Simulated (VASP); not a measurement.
# ScAl2N3 (P6/mmm) in VASP: notebook

The runs below take ScAl2N3 through single point, relaxation of cell and atoms, with PBE.

Everything below comes from runs of VASP 6.6.1. Logs are shortened: lines on timing, memory, paths and dates and some standing lists are left out, and cuts for length are marked.

### 1 The cell of the first run

It takes space group P6/mmm (No. 191, hexagonal). The conventional cell has a = 4.210 Å, b = 4.210 Å, c = 8.460 Å, α = 90.00°, β = 90.00°, γ = 120.00°. Within 2.9 Å of Sc (site symmetry 6/mmm) lie 6 N at 2.11 Å and 2 Al at 2.89 Å. Within 3.6 Å of Al (site symmetry 6mm) lie 1 Al at 2.68 Å and 1 Sc at 2.89 Å and 6 N at 3.57 Å. N (site symmetry mmm) has 4 N at 2.11 Å and 2 Sc at 2.11 Å within 2.8 Å.

The cell was generated, and may not be a known phase.

### 2 Single point, PBE

Contents of INCAR:

```
ALGO = Normal
EDIFF = 1E-6
ENCUT = 600
GGA = PE
GGA_COMPAT = False
ISIF = 2
ISMEAR = 0
LASPH = True
LCHARG = False
LREAL = False
LWAVE = False
NBANDS = 25
NELM = 120
PREC = Accurate
SIGMA = 0.15
```

Contents of KPOINTS:

```
k-points
0
Gamma
  4 4 2
```

Contents of POSCAR:

```
ScAl2N3
1.0
    4.2101272787      0.0000000000      0.0000000000
   -2.1050636393      3.6460771765      0.0000000000
    0.0000000000      0.0000000000      8.4598842878
Sc Al N
1 2 3
Direct
    0.0000000000      0.0000000000      0.0000000000
    0.0000000000      0.0000000000      0.6584486339
    0.0000000000      0.0000000000      0.3415513661
    0.5000000000      0.0000000000      0.0000000000
    0.0000000000      0.5000000000      0.0000000000
    0.5000000000      0.5000000000      0.0000000000
```

Potentials or basis: VASP PAW PBE potentials, release 64 (Sc_sv, Al, N).

On the command line:

```sh
cat potpaw_PBE.64/Sc_sv/POTCAR potpaw_PBE.64/Al/POTCAR potpaw_PBE.64/N/POTCAR > POTCAR
mpirun -np 1 vasp_std > vasp.out
```

OUTCAR:

```text
EDIFF = 1E-6
   ENCUT = 600
   GGA = PE
   ISIF = 2
   ISMEAR = 0
   LASPH = True
   LREAL = False
   NELM = 120
   PREC = Accurate

 ion  position               nearest neighbor table
   1  0.000  0.000  0.000-   5 2.11   5 2.11   4 2.11   4 2.11   6 2.11   6 2.11   2 2.89   3 2.89

   2  0.000  0.000  0.658-   3 2.68   1 2.89
   3  0.000  0.000  0.342-   2 2.68   1 2.89
   4  0.500  0.000  0.000-   1 2.11   1 2.11
   5  0.000  0.500  0.000-   1 2.11   1 2.11
   6  0.500  0.500  0.000-   1 2.11   1 2.11

  LATTYP: Found a hexagonal cell.
 ALAT       =     4.2101272787
 C/A-ratio  =     2.0094129530

  Lattice vectors:

 A1 = (   4.2101272787,   0.0000000000,   0.0000000000)
 A2 = (  -2.1050636393,   3.6460771765,   0.0000000000)
 A3 = (   0.0000000000,   0.0000000000,   8.4598842878)

Analysis of symmetry for initial positions (statically):
=====================================================================
 Subroutine PRICEL returns:
 Original cell was already a primitive cell.

 Routine SETGRP: Setting up the symmetry group for a
 hexagonal supercell.

 Subroutine GETGRP returns: Found 24 space group operations
 (whereof 24 operations were pure point group operations)
 out of a pool of 24 trial point group operations.

The static configuration has the point symmetry D_6h.

Analysis of symmetry for dynamics (positions and initial velocities):
=====================================================================
 Subroutine PRICEL returns:
 Original cell was already a primitive cell.

 Routine SETGRP: Setting up the symmetry group for a
 hexagonal supercell.

 Subroutine GETGRP returns: Found 24 space group operations
 (whereof 24 operations were pure point group operations)
 out of a pool of 24 trial point group operations.

The dynamic configuration has the point symmetry D_6h.

 Subroutine INISYM returns: Found 24 space group operations
 (whereof 24 operations are pure point group operations),
 and found     1 'primitive' translations

----------------------------------------------------------------------------------------

                                     Primitive cell

[... 78 lines left out ...]
   LASPH  =      T    aspherical Exc in radial PAW
   ENCUT  =  600.0 eV  44.10 Ry    6.64 a.u.   8.41  8.41 16.90*2*pi/ulx,y,z
   NELM   =    120;   NELMIN=  2; NELMDL= -5     # of ELM steps
   EDIFF  = 0.1E-05   stopping-criterion for ELM
   LREAL  =      F    real-space projection
   EDIFFG = 0.1E-04   stopping-criterion for IOM
   NSW    =      0    number of steps for IOM
   IBRION =     -1    ionic relax: 0-MD 1-quasi-New 2-CG
   NFREE  =      0    steps in history (QN), initial steepest desc. (CG)
   ISIF   =      2    stress and relaxation
   ISYM   =      2    0-nonsym 1-usesym 2-fastsym
   POTIM  = 0.5000    time-step for ionic-motion
   TEBEG  =    0.0;   TEEND  =   0.0 temperature during run
   PSTRESS=    0.0 pullay stress
   NELECT =      32.0000    total number of electrons
   NUPDOWN=      -1.0000    fix difference up-down
   EMIN   =  10.00;   EMAX   =-10.00  energy-range for DOS
   EFERMI =   0.00;   METHOD = LEGACY
   ISMEAR =     0;   SIGMA  =   0.15  broadening in eV -4-tet -1-fermi 0-gaus
   EFERMI_NEDOS =   21; number of points for ismear=-14 and -15
   IALGO  =     38    algorithm
   IMIX   =      4    mixing-type and parameters
     AMIX     =   0.40;   BMIX     =  1.00
     AMIX_MAG =   1.60;   BMIX_MAG =  1.00
  volume/ion in A,a.u.               =      21.64       146.06
  Fermi-wavevector in a.u.,A,eV,Ry     =   1.026352  1.939524 14.332355  1.053398
  Thomas-Fermi vector in A             =   2.160240
   LORBIT       =      0    0 simple, 1 ext, 2 COOP (PROOUT), +10 PAW based schemes
   GGA     = PE    functional components
   LHFCALC =     F    Hartree Fock is set to
   AEXX    =    0.0000 exact exchange contribution
   IVDW    =     0    specifies the selected vdW correction
   LEPSILON=     F    determine dielectric tensor
   LRPA    =     F    only Hartree local field effects (RPA)
 non-spin polarized calculation
 Gauss-broadening in eV      SIGMA  =   0.15
  energy-cutoff  :      600.00
  volume of cell :      129.86
 maximum number of plane-waves:      4390
 NGX is ok and might be reduce to    36

 number of electron      31.9999999 magnetization

 Free energy of the ion-electron system (eV)
  ---------------------------------------------------
  ext. energy  EPLUGINS =         0.00000000
  ---------------------------------------------------
  free energy    TOTEN  =       -29.89920805 eV

  energy without entropy =      -29.83066644  energy(sigma->0) =      -29.86493725

 E-fermi :   1.6512     XC(G=0):  -8.2975

 val. band max:        1.6497982300   @ k =   0.2500   0.2500   0.5000
 cond. band min:       1.8764974896   @ k =   0.5000   0.0000   0.5000
 fundamental gap:      0.2266992596
 Fermi energy:         1.6511968097

 k-point     1 :       0.0000    0.0000    0.0000
  band No.  band energies     occupation
      1     -45.6809      2.00000
      2     -24.5360      2.00000
      3     -24.4720      2.00000
      4     -24.4720      2.00000
      5     -14.3813      2.00000
      6      -9.5134      2.00000
[... 213 lines left out ...]
     24       5.1182      0.00000
     25       6.4349      0.00000

------------------------ aborting loop because EDIFF is reached ----------------------------------------

  FORCE on cell =-STRESS in cart. coord.  units (eV):
  Direction    XX          YY          ZZ          XY          YZ          ZX
  --------------------------------------------------------------------------------------
  -------------------------------------------------------------------------------------
  Total        0.3094462      0.3094462     -0.0863983      0.0000000      0.0000000      0.0000000
  in kB        3.8177742      3.8177742     -1.0659335      0.0000000      0.0000000      0.0000000
  external PRESSURE =       2.1898716 kB  Pullay stress =       0.0000000 kB

 VOLUME and BASIS-vectors are now :
 -----------------------------------------------------------------------------
  energy-cutoff  :      600.00
  volume of cell :      129.86
      direct lattice vectors                 reciprocal lattice vectors
     4.210127279  0.000000000  0.000000000     0.237522510  0.137133685  0.000000000
    -2.105063639  3.646077176  0.000000000     0.000000000  0.274267371  0.000000000
     0.000000000  0.000000000  8.459884288     0.000000000  0.000000000  0.118204926

 POSITION                                       TOTAL-FORCE (eV/Angst)
 -----------------------------------------------------------------------------------
      0.00000      0.00000      0.00000        -0.000000     -0.000000      0.000000
      0.00000      0.00000      5.57040        -0.000000     -0.000000      0.008326
      0.00000      0.00000      2.88949         0.000000      0.000000     -0.008326
      2.10506      0.00000      0.00000        -0.000000     -0.000000      0.000000
     -1.05253      1.82304      0.00000        -0.000000     -0.000000      0.000000
      1.05253      1.82304      0.00000        -0.000000     -0.000000      0.000000
 -----------------------------------------------------------------------------------
    total drift:                               -0.000000     -0.000000     -0.000000

  FREE ENERGIE OF THE ION-ELECTRON SYSTEM (eV)
  ---------------------------------------------------
  free  energy   TOTEN  =       -29.8992080532 eV

  energy  without entropy=      -29.8306664421  energy(sigma->0) =      -29.86493725
```

Run time: 68 s. Hardware: 1 thread of Intel Xeon (Emerald Rapids), shared host; peak memory 0.29 GiB.

Results:

```yaml
Free_energy: -29.8992 eV
Pressure: 0.2 GPa
Largest_force: 0.008 eV/Å
Band_gap_on_the_k_mesh: zero (bands 16 and 17 overlap by 1.45 eV)
```

Forces in eV/Å, atoms in the order of the input:
```
Sc   0.000  0.000  0.000
Al   0.000  0.000  0.008
Al   0.000  0.000 -0.008
N    0.000  0.000  0.000
N    0.000  0.000  0.000
N    0.000  0.000  0.000
```

Stress tensor (GPa, compression positive):
```
 0.38  0.00  0.00
 0.00  0.38  0.00
 0.00  0.00 -0.11
```

Caveat: the k points lie up to 0.43 Å⁻¹ apart, too coarse for converged energies and pressures of a metal.

### 3 Relaxation of cell and atoms, PBE

This run uses another cell than the first one, of 13.19 Å³/atom.

Contents of INCAR:

```
SYSTEM = ScAl2N3
PREC = Accurate
ENCUT = 600
EDIFF = 1E-7
ISMEAR = 0
SIGMA = 0.15
LREAL = .False.
LASPH = .True.
NELM = 120
ALGO = Normal
ISIF = 3
LWAVE = .False.
LCHARG = .False.
GGA = PE
IBRION = 2
NSW = 36
EDIFFG = -0.08
GGA_COMPAT = .False.
NELMIN = 4
```

Contents of KPOINTS:

```
Automatic mesh
0
Gamma
  4 4 2
  0 0 0
```

Contents of POSCAR:

```
ScAl2N3
1.0
    3.5388862100      0.0000000000      0.0000000000
   -1.7694431000      3.0647653600      0.0000000000
    0.0000000000      0.0000000000      7.2954155600
Sc Al N
1 2 3
Direct
    0.0000000000      0.0000000000      0.0000000000
    0.0000000000      0.0000000000      0.7153480900
    0.0000000000      0.0000000000      0.2846519100
    0.3333333300      0.6666666700      0.0000000000
    0.6666666700      0.3333333300      0.0000000000
    0.0000000000      0.0000000000      0.5000000000
```

Potentials or basis: VASP PAW PBE potentials, release 64 (Sc_sv, Al, N).

On the command line:

```sh
cat potpaw_PBE.64/Sc_sv/POTCAR potpaw_PBE.64/Al/POTCAR potpaw_PBE.64/N/POTCAR > POTCAR
mpirun -np 1 vasp_std > vasp.out
```

OUTCAR:

```text
SYSTEM = ScAl2N3
   PREC = Accurate
   ENCUT = 600
   EDIFF = 1E-7
   ISMEAR = 0
   LREAL = .False.
   LASPH = .True.
   NELM = 120
   ISIF = 3
   GGA = PE
   IBRION = 2
   NSW = 36
   EDIFFG = -0.08
   NELMIN = 4

 ion  position               nearest neighbor table
   1  0.000  0.000  0.000-   4 2.04   5 2.04   4 2.04   5 2.04   5 2.04   4 2.04   2 2.08   3 2.08

   2  0.000  0.000  0.715-   6 1.57   1 2.08   3 3.14
   3  0.000  0.000  0.285-   6 1.57   1 2.08   2 3.14
   4  0.333  0.667  0.000-   1 2.04   1 2.04   1 2.04
   5  0.667  0.333  0.000-   1 2.04   1 2.04   1 2.04
   6  0.000  0.000  0.500-   2 1.57   3 1.57

  LATTYP: Found a hexagonal cell.
 ALAT       =     3.5388862100
 C/A-ratio  =     2.0615004629

  Lattice vectors:

 A1 = (   3.5388862100,   0.0000000000,   0.0000000000)
 A2 = (  -1.7694431000,   3.0647653600,   0.0000000000)
 A3 = (   0.0000000000,   0.0000000000,   7.2954155600)

[... 169 lines left out ...]

 val. band max:        5.0400055691   @ k =   0.5000   0.0000   0.5000
 cond. band min:       5.2422680754   @ k =   0.2500   0.2500   0.5000
 fundamental gap:      0.2022625062
 Fermi energy:         5.1318479481

 k-point     1 :       0.0000    0.0000    0.0000
  band No.  band energies     occupation
      1     -42.3583      2.00000
      2     -22.0827      2.00000
      3     -20.9954      2.00000
      4     -20.9954      2.00000
      5     -11.7648      2.00000
      6      -8.9746      2.00000
[... 492 lines left out ...]
--------------------------------------- Ionic step        9  -------------------------------------------

 number of electron      32.0000003 magnetization

 Free energy of the ion-electron system (eV)
  ---------------------------------------------------
  ext. energy  EPLUGINS =         0.00000000
  ---------------------------------------------------
  free energy    TOTEN  =       -33.28514347 eV

  energy without entropy =      -33.21154731  energy(sigma->0) =      -33.24834539

 E-fermi :   1.6151     XC(G=0):  -8.6003

 val. band max:        1.6098812670   @ k =   0.5000   0.0000   0.5000
 cond. band min:       1.6437929278   @ k =   0.5000   0.0000   0.5000
 fundamental gap:      0.0339116608
 Fermi energy:         1.6150800418

 k-point     1 :       0.0000    0.0000    0.0000
  band No.  band energies     occupation
      1     -46.5747      2.00000
      2     -25.3434      2.00000
      3     -25.1909      2.00000
      4     -25.1909      2.00000
      5     -13.5455      2.00000
      6     -11.1049      2.00000
[... 206 lines left out ...]
  FREE ENERGIE OF THE ION-ELECTRON SYSTEM (eV)
  ---------------------------------------------------
  free  energy   TOTEN  =       -33.2851434739 eV

  energy  without entropy=      -33.2115473056  energy(sigma->0) =      -33.24834539

 reached required accuracy - stopping structural energy minimisation
```

OSZICAR:

```text
N       E                     dE             d eps       ncg     rms          rms(c)
DAV:   1     0.354064474308E+03    0.35406E+03   -0.15467E+04   320   0.171E+03
DAV:   2     0.295134384043E+02   -0.32455E+03   -0.31668E+03   328   0.472E+02
DAV:   3    -0.324144597544E+02   -0.61928E+02   -0.57552E+02   536   0.166E+02
[... 143 lines left out ...]
DAV:   6    -0.332851467698E+02    0.11441E-04   -0.44422E-05   472   0.659E-02    0.199E-02
DAV:   7    -0.332851434149E+02    0.33549E-05   -0.78361E-06   524   0.278E-02    0.369E-03
DAV:   8    -0.332851432530E+02    0.16197E-06   -0.77538E-07   388   0.561E-03    0.165E-03
DAV:   9    -0.332851433999E+02   -0.14692E-06   -0.89924E-08   172   0.280E-03    0.744E-04
DAV:  10    -0.332851434739E+02   -0.74052E-07   -0.26281E-08   160   0.194E-03
   9 F= -.33285143E+02 E0= -.33248345E+02  d E =-.111908E-01
```

CONTCAR:

```text
ScAl2N3
   1.00000000000000
     3.8144445839179557    0.0000000004541326    0.0000000000000000
    -1.9072222861763584    3.3034059120554327   -0.0000000000000000
    -0.0000000000000000   -0.0000000000000000    9.3558431823451453
  Sc              Al              N
     1     2     3
Direct
     0.0000000000000000    0.0000000000000000    0.0000000000000000
     0.0000000000000000    0.0000000000000000    0.6829761289864458
     0.0000000000000000    0.0000000000000000    0.3170238710135541
     0.3333333300000021    0.6666666699999979    0.0000000000000000
     0.6666666699999979    0.3333333300000021    0.0000000000000000
     0.0000000000000000    0.0000000000000000    0.5000000000000000

  0.00000000E+00  0.00000000E+00  0.00000000E+00
  0.00000000E+00  0.00000000E+00  0.00000000E+00
  0.00000000E+00  0.00000000E+00  0.00000000E+00
  0.00000000E+00  0.00000000E+00  0.00000000E+00
  0.00000000E+00  0.00000000E+00  0.00000000E+00
  0.00000000E+00  0.00000000E+00  0.00000000E+00
```

Run time: 3.4 min. Hardware: 1 thread of Intel Xeon (Emerald Rapids), shared host; peak memory 0.22 GiB.

Results:

```yaml
Free_energy: -33.2851 eV
Relaxed_volume: 19.65 Å³/atom
Relaxed_cell: a = 3.814 Å, b = 3.814 Å, c = 9.356 Å, α = 90.00°, β = 90.00°, γ = 120.00°
Space_group_after_relaxing_to_0.1_Å: P6/mmm (No. 191)
Energy_gained_by_relaxing: 983.7 meV/atom
Ionic_steps: 9
Pressure_after_relaxing: -0.2 GPa
Largest_force_after_relaxing: 0.030 eV/Å
Band_gap_on_the_k_mesh: zero (bands 16 and 17 overlap by 1.33 eV)
```

Forces in eV/Å, atoms in the order of the input:
```
Sc   0.000  0.000  0.000
Al   0.000  0.000  0.030
Al   0.000  0.000 -0.030
N    0.000  0.000  0.000
N    0.000  0.000  0.000
N    0.000  0.000  0.000
```

The path:
| step | energy change (eV) | largest force (eV/Å) | pressure (GPa) | volume (Å³) |
| --- | --- | --- | --- | --- |
| 1 | 0.0000 | 1.2856 | 48.65 | 79.13 |
| 2 | -3.9764 | 3.5072 | -9.37 | 132.07 |
| 3 | -4.9427 | 3.9919 | 1.31 | 108.88 |
| 4 | -5.8480 | 0.2794 | 0.44 | 115.88 |
| 5 | -5.8501 | 0.0301 | 0.55 | 116.21 |
| 6 | -5.8871 | 0.2930 | -0.60 | 117.83 |
| 7 | -5.8909 | 0.4159 | -1.13 | 118.66 |
| 8 | -5.8995 | 0.2466 | 0.30 | 117.52 |
| 9 | -5.9021 | 0.0297 | -0.18 | 117.89 |

Final structure:
```
Sc Al N
1.0
     3.81444    0.00000    0.00000
    -1.90722    3.30341    0.00000
     0.00000    0.00000    9.35584
Sc Al N
1 2 3
Direct
  0.00000 0.00000 0.00000
  0.00000 0.00000 0.68298
  0.00000 0.00000 0.31702
  0.33333 0.66667 0.00000
  0.66667 0.33333 0.00000
  0.00000 0.00000 0.50000
```

Caveat: the k points lie up to 0.48 Å⁻¹ apart in the final cell, too coarse for converged energies and pressures of a metal; the volume moved by over 15 % at a fixed basis, so the end points are rough.

The gap in the log of VASP goes by the Fermi energy; the results here count the filled bands.